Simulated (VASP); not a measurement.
# Si10GeN16 (a cell with a defect) in VASP: a series of runs, part 2 of 3

VASP 6.6.1. Earlier steps stand in the parts before.

### Step 3. Single point, PBE

File INCAR:

```
SYSTEM = Si10GeN16
ALGO = Normal ; EDIFF = 1E-6
ENCUT = 520 ; GGA = PE
GGA_COMPAT = .FALSE. ; ISIF = 2
ISMEAR = -1 ; LASPH = .TRUE.
LCHARG = .FALSE. ; LREAL = .FALSE.
LWAVE = .FALSE. ; NBANDS = 86
NELECT = 138.0 ; NELM = 120
PREC = Accurate ; SIGMA = 0.01
```

File KPOINTS:

```
k-points
0
G
  1 1 1
  0 0 0
```

File POSCAR:

```
Si10GeN16
1.0
    7.6633883300      0.0000000000      0.0000000000
   -3.8316941700      6.6366889800      0.0000000000
    0.0000000000      0.0000000000      5.8522780000
Si Ge N
10 1 16
Direct
    0.2327053610      0.8160929368      0.3645812793
    0.8216874797      0.5879817499      0.1317743279
    0.1699246053      0.4003211553      0.3691613761
    0.5997244253      0.7747568125      0.3709606755
    0.7652430607      0.1849893831      0.1247608196
    0.2435808307      0.8449971088      0.8727336603
    0.8312467226      0.6000547882      0.6241480668
    0.1715066869      0.4145621421      0.8694897953
    0.5231843957      0.6334506578      0.8673697661
    0.7739864133      0.1781299385      0.6367206069
    0.4482002311      0.2275143531      0.4520067229
    0.3400257926      0.6592391196      0.3758413390
    0.6653502686      0.3359697896      0.1734577544
    0.9702173211      0.6795545209      0.3766150549
    0.2968063055      0.9433579031      0.1269878157
    0.6696968967      0.6997469693      0.1242090687
    0.2456455336      0.2369030709      0.3449666950
    0.0282256648      0.3547235688      0.1193425876
    0.7084808653      0.0361244893      0.3789972042
    0.3248974278      0.6761573450      0.8636720607
    0.6811075390      0.3429038195      0.6219065465
    0.9636248467      0.6753494120      0.8758871332
    0.3102351031      0.9611208268      0.6073048820
    0.6779574058      0.7067567900      0.6183301613
    0.3710432908      0.3806271482      0.8478578769
    0.0292006458      0.3445368627      0.6221259482
    0.7167554375      0.0615034095      0.8818562618
```

Potentials or basis: VASP PAW PBE potentials, release 64 (Si, Ge_d, N).

Run with:

```sh
$ cat potpaw_PBE.64/Si/POTCAR potpaw_PBE.64/Ge_d/POTCAR potpaw_PBE.64/N/POTCAR > POTCAR
$ mpirun -np 1 vasp_gam > vasp.out
```

OUTCAR:

```text
SYSTEM = Si10GeN16
   EDIFF = 1E-6
   ENCUT = 520
   GGA = PE
   ISIF = 2
   ISMEAR = -1
   LASPH = .TRUE.
   LREAL = .FALSE.
   NELECT = 138.0
   NELM = 120
   PREC = Accurate

 ion  position               nearest neighbor table
   1  0.233  0.816  0.365-  15 1.63  23 1.72  14 1.74  12 1.76  11 2.78   6 2.88   3 2.98   6 2.98
                             4 2.98   2 3.05   7 3.07
   2  0.822  0.588  0.132-  13 1.71  14 1.74  16 1.76  22 1.77   7 2.88   5 2.90   9 2.92   7 2.97
                             1 3.05   4 3.06
   3  0.170  0.400  0.369-  17 1.63  12 1.75  18 1.75  26 1.75   8 2.93   8 2.93   1 2.98   5 3.04
                            10 3.06   4 3.10
   4  0.600  0.775  0.371-  12 1.73  16 1.74  24 1.74  19 1.74   1 2.98   9 3.05   2 3.06   7 3.08
                             9 3.09   5 3.10  10 3.10   3 3.10
   5  0.765  0.185  0.125-  27 1.64  13 1.70  18 1.77  19 1.79  10 2.86   2 2.90  10 3.00   3 3.04
                             8 3.09   4 3.10
   6  0.244  0.845  0.873-  15 1.63  20 1.69  23 1.74  22 1.87   1 2.88   1 2.98   8 3.06   7 3.11

   7  0.831  0.600  0.624-  21 1.71  22 1.72  14 1.72  24 1.74   9 2.88   2 2.88   2 2.97  10 3.04
                             1 3.07   4 3.08   6 3.11
   8  0.172  0.415  0.869-  25 1.68  26 1.73  20 1.75  18 1.75   9 2.36   3 2.93   3 2.93  10 2.98
                             6 3.06   5 3.09
   9  0.523  0.633  0.867-  25 1.69  20 1.71  24 1.78  16 1.79   8 2.36   7 2.88   2 2.92   4 3.05
                             4 3.09
  10  0.774  0.178  0.637-  27 1.63  26 1.72  21 1.73  19 1.78   5 2.86  11 2.91   8 2.98   5 3.00
                             7 3.04   3 3.06   4 3.10
  11  0.448  0.228  0.452-  17 1.71  21 1.84  23 1.99  13 2.18   1 2.78  10 2.91
  12  0.340  0.659  0.376-   4 1.73   3 1.75   1 1.76
  13  0.665  0.336  0.173-   5 1.70   2 1.71  11 2.18
  14  0.970  0.680  0.377-   7 1.72   1 1.74   2 1.74
  15  0.297  0.943  0.127-   6 1.63   1 1.63
  16  0.670  0.700  0.124-   4 1.74   2 1.76   9 1.79
  17  0.246  0.237  0.345-   3 1.63  11 1.71
  18  0.028  0.355  0.119-   8 1.75   3 1.75   5 1.77
  19  0.708  0.036  0.379-   4 1.74  10 1.78   5 1.79
  20  0.325  0.676  0.864-   6 1.69   9 1.71   8 1.75
  21  0.681  0.343  0.622-   7 1.71  10 1.73  11 1.84
  22  0.964  0.675  0.876-   7 1.72   2 1.77   6 1.87
  23  0.310  0.961  0.607-   1 1.72   6 1.74  11 1.99
[... 196 lines left out ...]
   LEPSILON=     F    determine dielectric tensor
   LRPA    =     F    only Hartree local field effects (RPA)
 non-spin polarized calculation
  energy-cutoff  :      520.00
  volume of cell :      297.64
 maximum number of plane-waves:      3980
 NGX is ok and might be reduce to    60
   NGX = 29   NGY = 29   NGZ = 21

 number of electron     138.0000002 magnetization

 Free energy of the ion-electron system (eV)
  ---------------------------------------------------
  ext. energy  EPLUGINS =         0.00000000
  ---------------------------------------------------
  free energy    TOTEN  =      -178.49889741 eV

  energy without entropy =     -178.49889741  energy(sigma->0) =     -178.49889741

 E-fermi :   6.8413     XC(G=0): -10.7161

 val. band max:        6.5337866613   @ k =   0.0000   0.0000   0.0000
 cond. band min:       8.7175149157   @ k =   0.0000   0.0000   0.0000
 fundamental gap:      2.1837282543
 Fermi energy:         6.8413298258

 k-point     1 :       0.0000    0.0000    0.0000
  band No.  band energies     occupation
      1     -18.8810      2.00000
      2     -18.8488      2.00000
      3     -18.8032      2.00000
      4     -18.7607      2.00000
      5     -18.6099      2.00000
      6     -12.4030      2.00000
[... 73 lines left out ...]
     80      12.2634      0.00000
     81      12.6153      0.00000
 [bands above 81 left out]

------------------------ aborting loop because EDIFF is reached ----------------------------------------

  FORCE on cell =-STRESS in cart. coord.  units (eV):
  Direction    XX          YY          ZZ          XY          YZ          ZX
  --------------------------------------------------------------------------------------
  -------------------------------------------------------------------------------------
  Total       54.0965739     50.7077586     57.7452685     -7.1984247      4.3662857      3.7686809
  in kB      291.1944519    272.9529229    310.8348753    -38.7481349     23.5031183     20.2862931
  external PRESSURE =     291.6607501 kB  Pullay stress =       0.0000000 kB

 VOLUME and BASIS-vectors are now :
 -----------------------------------------------------------------------------
  energy-cutoff  :      520.00
  volume of cell :      297.64
      direct lattice vectors                 reciprocal lattice vectors
     7.663388330  0.000000000  0.000000000     0.130490582  0.075338772  0.000000000
    -3.831694170  6.636688980  0.000000000     0.000000000  0.150677545  0.000000000
     0.000000000  0.000000000  5.852278000     0.000000000  0.000000000  0.170873632

 POSITION                                       TOTAL-FORCE (eV/Angst)
 -----------------------------------------------------------------------------------
     -1.34371      5.41616      2.13363        -0.019122     -0.015748     -0.019513
      4.04394      3.90225      0.77118         0.014767      0.026354      0.003595
     -0.23171      2.65681      2.16043         0.010247     -0.041641     -0.005490
      1.62729      5.14182      2.17097         0.007841      0.015811      0.021149
      5.15553      1.22772      0.73013         0.000209      0.003488      0.025198
     -1.37112      5.60798      5.10748        -0.007669     -0.001750     -0.048506
[... 19 lines left out ...]
     -1.09638      2.28658      3.64085        -0.002892      0.024328     -0.003030
      5.25711      0.40818      5.16087         0.013413     -0.006194     -0.013502
 -----------------------------------------------------------------------------------
    total drift:                               -0.000899      0.001002     -0.000013

  FREE ENERGIE OF THE ION-ELECTRON SYSTEM (eV)
  ---------------------------------------------------
  free  energy   TOTEN  =      -178.4988974055 eV

  energy  without entropy=     -178.4988974055  energy(sigma->0) =     -178.49889741
```

stdout:

```text
POSCAR found type information on POSCAR SiGeN
 POSCAR found :  3 types and      27 ions
 scaLAPACK will be used
 -----------------------------------------------------------------------------
|                                                                             |
|                                                                             |
|     You have a (more or less) 'large supercell' and for larger cells it     |
|     might be more efficient to use real-space projection operators.         |
|     Therefore, try LREAL= Auto in the INCAR file.                           |
|     Mind: For very accurate calculation, you might also keep the            |
|     reciprocal projection scheme (i.e. LREAL=.FALSE.).                      |
|                                                                             |
 -----------------------------------------------------------------------------

 LDA part: xc-table for (Slater+PW92), standard interpolation
 POSCAR, INCAR and KPOINTS ok, starting setup
 FFT: planning ... GRIDC
 FFT: planning ... GRID_SOFT
 FFT: planning ... GRID
 WAVECAR not read
 entering main loop
 the old and the new charge density differ
 old charge density:   134.00000 new  138.00000
    0.429E+01
```

Run time: 61 s. Hardware: 1 thread of AMD EPYC (Zen 4), shared host; peak memory 0.34 GiB.

What came out:

- Free energy: -178.4989 eV
- Largest force: 0.128 eV/Å

Forces on the atoms (eV/Å):
```
Si  -0.019 -0.016 -0.020
Si   0.015  0.026  0.004
Si   0.010 -0.042 -0.005
Si   0.008  0.016  0.021
Si   0.000  0.003  0.025
Si  -0.008 -0.002 -0.049
Si   0.020 -0.014 -0.022
Si  -0.019 -0.012 -0.042
Si   0.004  0.025 -0.008
Si   0.010  0.017 -0.015
Ge  -0.094 -0.004 -0.026
N   -0.027  0.006  0.008
N    0.040 -0.016  0.005
N    0.022  0.003  0.020
N   -0.008  0.006  0.039
N    0.006  0.004 -0.005
N    0.074  0.036  0.098
N   -0.020 -0.022  0.002
N   -0.004  0.020 -0.005
N   -0.013  0.012 -0.029
N   -0.013 -0.006 -0.028
N    0.001  0.004  0.002
N    0.013 -0.019  0.034
N   -0.026 -0.014 -0.005
N    0.015 -0.030  0.017
N   -0.003  0.024 -0.003
N    0.013 -0.006 -0.014
```

Caveat: the k points lie up to 1.07 Å⁻¹ apart, too coarse for converged energies, forces and pressures; the cell carries a net charge on a neutralising background, which shifts energy and pressure; the cell is charged against a uniform background, so pressure and absolute levels hang on convention.

### Step 4. Single point, PBE

File INCAR:

```
SYSTEM = Si10GeN16
  PREC = Accurate
  ENCUT = 520
  EDIFF = 1E-6
  ISMEAR = -1
  SIGMA = 0.01
  LREAL = .False.
  LASPH = .True.
  NELM = 120
  ALGO = Normal
  ISIF = 2
  LWAVE = .False.
  LCHARG = .False.
  GGA = PE
  NELECT = 138.0
  NBANDS = 86
  GGA_COMPAT = .False.
```

File KPOINTS:

```
regular mesh
0
Gamma
  1 1 1
  0 0 0
```

File POSCAR:

```
Si10GeN16
1.0
    7.6633883300      0.0000000000      0.0000000000
   -3.8316941700      6.6366889800      0.0000000000
    0.0000000000      0.0000000000      5.8522780000
Si Ge N
10 1 16
Direct
    0.2367867111      0.8248598083      0.3784155503
    0.8330336576      0.5988255608      0.1282676592
    0.1706422534      0.4003622903      0.3773641649
    0.5995626793      0.7749252700      0.3769723516
    0.7687411707      0.1763040280      0.1214347644
    0.2394408186      0.8364161733      0.8635514239
    0.8273073068      0.5900552236      0.6221614899
    0.1672232657      0.4107430691      0.8802662826
    0.5303932021      0.6401651505      0.8782547582
    0.7665236548      0.1836183681      0.6356015555
    0.4076362106      0.2357371281      0.1813153784
    0.3394870753      0.6619333847      0.3670515994
    0.6768675081      0.3415187915      0.1465880466
    0.9735455423      0.6828884122      0.3727379321
    0.3052657866      0.9581924088      0.1234155315
    0.6749865863      0.7020610750      0.1299652887
    0.2522338811      0.2393002000      0.3905489452
    0.0259811369      0.3517943973      0.1263238007
    0.7103387576      0.0355074647      0.3764992025
    0.3249306600      0.6687699263      0.8728180719
    0.6867317728      0.3464836166      0.6155102338
    0.9685037896      0.6813603912      0.8770222467
    0.3001613134      0.9468842097      0.6181656100
    0.6695234548      0.6987434569      0.6236253643
    0.3720923928      0.3771620167      0.9117425727
    0.0353537118      0.3394454685      0.6303851252
    0.7181114614      0.0548992127      0.8783408785
```

Potentials or basis: VASP PAW PBE potentials, release 64 (Si, Ge_d, N).

Run with:

```sh
$ cat potpaw_PBE.64/Si/POTCAR potpaw_PBE.64/Ge_d/POTCAR potpaw_PBE.64/N/POTCAR > POTCAR
$ mpirun -np 1 vasp_gam > vasp.out
```

OUTCAR:

```text
SYSTEM = Si10GeN16
   PREC = Accurate
   ENCUT = 520
   EDIFF = 1E-6
   ISMEAR = -1
   LREAL = .False.
   LASPH = .True.
   NELM = 120
   ISIF = 2
   GGA = PE
   NELECT = 138.0

 ion  position               nearest neighbor table
   1  0.237  0.825  0.378-  23 1.62  15 1.74  14 1.75  12 1.78   6 2.84  11 2.97   4 2.99   6 3.01
                             3 3.03   2 3.06   7 3.08
   2  0.833  0.599  0.128-  14 1.71  13 1.72  22 1.73  16 1.75   9 2.89   7 2.89   7 2.96   5 3.02
                             1 3.06   4 3.09   6 3.12
   3  0.171  0.400  0.377-  17 1.64  26 1.73  12 1.76  18 1.76   8 2.91  11 2.92   8 2.94   1 3.03
                             5 3.06  10 3.08   4 3.10
   4  0.600  0.775  0.377-  12 1.73  19 1.74  24 1.74  16 1.75   1 2.99   9 3.05   5 3.06   9 3.07
                             2 3.09   7 3.10   3 3.10  10 3.12
   5  0.769  0.176  0.121-  27 1.64  13 1.74  18 1.74  19 1.76  10 2.84   8 3.01  10 3.01   2 3.02
                             3 3.06   4 3.06
   6  0.239  0.836  0.864-  23 1.61  20 1.71  15 1.72  22 1.81   1 2.84   1 3.01   8 3.03   7 3.09
                             2 3.12
   7  0.827  0.590  0.622-  21 1.62  14 1.76  22 1.77  24 1.78   2 2.89   9 2.91  10 2.91   2 2.96
                             1 3.08   6 3.09   4 3.10
   8  0.167  0.411  0.880-  26 1.70  18 1.72  25 1.72  20 1.73   9 2.44   3 2.91   3 2.94   5 3.01
                             6 3.03  10 3.03
   9  0.530  0.640  0.878-  20 1.70  24 1.76  16 1.76  25 1.77   8 2.44   2 2.89   7 2.91   4 3.05
                             4 3.07
  10  0.767  0.184  0.636-  21 1.65  27 1.66  26 1.79  19 1.81   5 2.84   7 2.91   5 3.01   8 3.03
                             3 3.08   4 3.12
  11  0.408  0.236  0.181-  17 1.72  13 1.81  15 1.89  25 2.01   3 2.92   1 2.97
  12  0.339  0.662  0.367-   4 1.73   3 1.76   1 1.78
  13  0.677  0.342  0.147-   2 1.72   5 1.74  11 1.81
  14  0.974  0.683  0.373-   2 1.71   1 1.75   7 1.76
  15  0.305  0.958  0.123-   6 1.72   1 1.74  11 1.89
  16  0.675  0.702  0.130-   2 1.75   4 1.75   9 1.76
  17  0.252  0.239  0.391-   3 1.64  11 1.72
  18  0.026  0.352  0.126-   8 1.72   5 1.74   3 1.76
  19  0.710  0.036  0.376-   4 1.74   5 1.76  10 1.81
  20  0.325  0.669  0.873-   9 1.70   6 1.71   8 1.73
  21  0.687  0.346  0.616-   7 1.62  10 1.65
  22  0.969  0.681  0.877-   2 1.73   7 1.77   6 1.81
[... 197 lines left out ...]
   LEPSILON=     F    determine dielectric tensor
   LRPA    =     F    only Hartree local field effects (RPA)
 non-spin polarized calculation
  energy-cutoff  :      520.00
  volume of cell :      297.64
 maximum number of plane-waves:      3980
 NGX is ok and might be reduce to    60
   NGX = 29   NGY = 29   NGZ = 21

 number of electron     137.9999998 magnetization

 Free energy of the ion-electron system (eV)
  ---------------------------------------------------
  ext. energy  EPLUGINS =         0.00000000
  ---------------------------------------------------
  free energy    TOTEN  =      -179.86295939 eV

  energy without entropy =     -179.86295939  energy(sigma->0) =     -179.86295939

 E-fermi :   6.7796     XC(G=0): -10.7077

 val. band max:        6.4779119944   @ k =   0.0000   0.0000   0.0000
 cond. band min:       9.4985509008   @ k =   0.0000   0.0000   0.0000
 fundamental gap:      3.0206389065
 Fermi energy:         6.7796384837

 k-point     1 :       0.0000    0.0000    0.0000
  band No.  band energies     occupation
      1     -18.5980      2.00000
      2     -18.5896      2.00000
      3     -18.5314      2.00000
      4     -18.4875      2.00000
      5     -18.4021      2.00000
      6     -12.4338      2.00000
[... 73 lines left out ...]
     80      12.2573      0.00000
     81      12.5579      0.00000
 [bands above 81 left out]

------------------------ aborting loop because EDIFF is reached ----------------------------------------

  FORCE on cell =-STRESS in cart. coord.  units (eV):
  Direction    XX          YY          ZZ          XY          YZ          ZX
  --------------------------------------------------------------------------------------
  -------------------------------------------------------------------------------------
  Total       55.3332947     49.7095937     62.3472821     -2.5797560      1.6393458      0.0991556
  in kB      297.8515509    267.5799381    335.6068850    -13.8864736      8.8243740      0.5337408
  external PRESSURE =     300.3461246 kB  Pullay stress =       0.0000000 kB

 VOLUME and BASIS-vectors are now :
 -----------------------------------------------------------------------------
  energy-cutoff  :      520.00
  volume of cell :      297.64
      direct lattice vectors                 reciprocal lattice vectors
     7.663388330  0.000000000  0.000000000     0.130490582  0.075338772  0.000000000
    -3.831694170  6.636688980  0.000000000     0.000000000  0.150677545  0.000000000
     0.000000000  0.000000000  5.852278000     0.000000000  0.000000000  0.170873632

 POSITION                                       TOTAL-FORCE (eV/Angst)
 -----------------------------------------------------------------------------------
     -1.34602      5.47434      2.21459        -0.019197      0.082705      0.143714
      4.08934      3.97422      0.75066         0.065894      0.123936      0.014928
     -0.22637      2.65708      2.20844        -0.017123      0.008302      0.121854
      1.62541      5.14294      2.20615         0.014534      0.000183      0.100520
      5.21562      1.17007      0.71067         0.092986     -0.074456      0.055770
     -1.36996      5.55103      5.05374         0.002356     -0.092802     -0.021763
[... 19 lines left out ...]
     -1.02972      2.25279      3.68919         0.086056     -0.052396      0.115130
      5.29281      0.36435      5.14029         0.062249     -0.069696     -0.011243
 -----------------------------------------------------------------------------------
    total drift:                               -0.000561      0.000825     -0.000189

  FREE ENERGIE OF THE ION-ELECTRON SYSTEM (eV)
  ---------------------------------------------------
  free  energy   TOTEN  =      -179.8629593892 eV

  energy  without entropy=     -179.8629593892  energy(sigma->0) =     -179.86295939
```

OSZICAR:

```text
N       E                     dE             d eps       ncg     rms          rms(c)
DAV:   1     0.169890231070E+04    0.16989E+04   -0.73652E+04   226   0.234E+03
DAV:   2     0.676569943857E+02   -0.16312E+04   -0.15153E+04   250   0.749E+02
DAV:   3    -0.203495595641E+03   -0.27115E+03   -0.26738E+03   194   0.208E+02
DAV:   4    -0.220787118105E+03   -0.17292E+02   -0.17178E+02   208   0.559E+01
DAV:   5    -0.221380832794E+03   -0.59371E+00   -0.59260E+00   224   0.102E+01    0.429E+01
DAV:   6    -0.180256017772E+03    0.41125E+02   -0.16014E+02   240   0.485E+01    0.184E+01
DAV:   7    -0.180062981998E+03    0.19304E+00   -0.94408E+00   216   0.113E+01    0.940E+00
DAV:   8    -0.179870030640E+03    0.19295E+00   -0.10422E+00   232   0.454E+00    0.338E+00
DAV:   9    -0.179848723925E+03    0.21307E-01   -0.18959E-01   208   0.203E+00    0.751E-01
DAV:  10    -0.179858964725E+03   -0.10241E-01   -0.55900E-02   208   0.883E-01    0.475E-01
DAV:  11    -0.179861214602E+03   -0.22499E-02   -0.79745E-03   216   0.424E-01    0.200E-01
DAV:  12    -0.179862668454E+03   -0.14539E-02   -0.26329E-03   192   0.215E-01    0.696E-02
DAV:  13    -0.179862907764E+03   -0.23931E-03   -0.46723E-04   216   0.827E-02    0.318E-02
DAV:  14    -0.179862936056E+03   -0.28292E-04   -0.71337E-05   200   0.348E-02    0.140E-02
DAV:  15    -0.179862955545E+03   -0.19489E-04   -0.24247E-05   208   0.183E-02    0.815E-03
DAV:  16    -0.179862958281E+03   -0.27368E-05   -0.34660E-06   168   0.731E-03    0.367E-03
DAV:  17    -0.179862959315E+03   -0.10336E-05   -0.18281E-06   160   0.552E-03    0.150E-03
DAV:  18    -0.179862959389E+03   -0.74264E-07   -0.25407E-07   128   0.241E-03
   1 F= -.17986296E+03 E0= -.17986296E+03  d E =-.491424E-13
```

It took 60 s on 1 thread of Intel Xeon 8481C, shared host; peak memory 0.38 GiB.

Results:

| Property | Result |
| --- | --- |
| Free energy | -179.8630 eV |
| Largest force | 2.412 eV/Å |

Forces on the atoms (eV/Å):
```
Si  -0.019  0.083  0.144
Si   0.066  0.124  0.015
Si  -0.017  0.008  0.122
Si   0.015  0.000  0.101
Si   0.093 -0.074  0.056
Si   0.002 -0.093 -0.022
Si   0.015 -0.048  0.018
Si  -0.033 -0.050  0.135
Si   0.062  0.083  0.143
Si  -0.105  0.036  0.022
Ge  -0.558  0.078 -2.345
N   -0.040  0.020 -0.035
N    0.088  0.027 -0.186
N    0.026  0.035  0.020
N    0.003  0.145  0.013
N    0.052  0.020  0.108
N    0.142  0.018  0.394
N   -0.008 -0.044  0.121
N    0.025  0.019  0.023
N    0.017 -0.051  0.130
N    0.046  0.003 -0.016
N    0.030  0.065  0.059
N   -0.024 -0.148  0.159
N   -0.049 -0.086  0.081
N    0.023 -0.047  0.637
N    0.086 -0.052  0.115
N    0.062 -0.070 -0.011
```

Caveat: the k points lie up to 1.07 Å⁻¹ apart, too coarse for converged energies, forces and pressures; the cell carries a net charge on a neutralising background, which shifts energy and pressure; the cell is charged against a uniform background, so pressure and absolute levels hang on convention.

(Continued in part 3 of 3.)
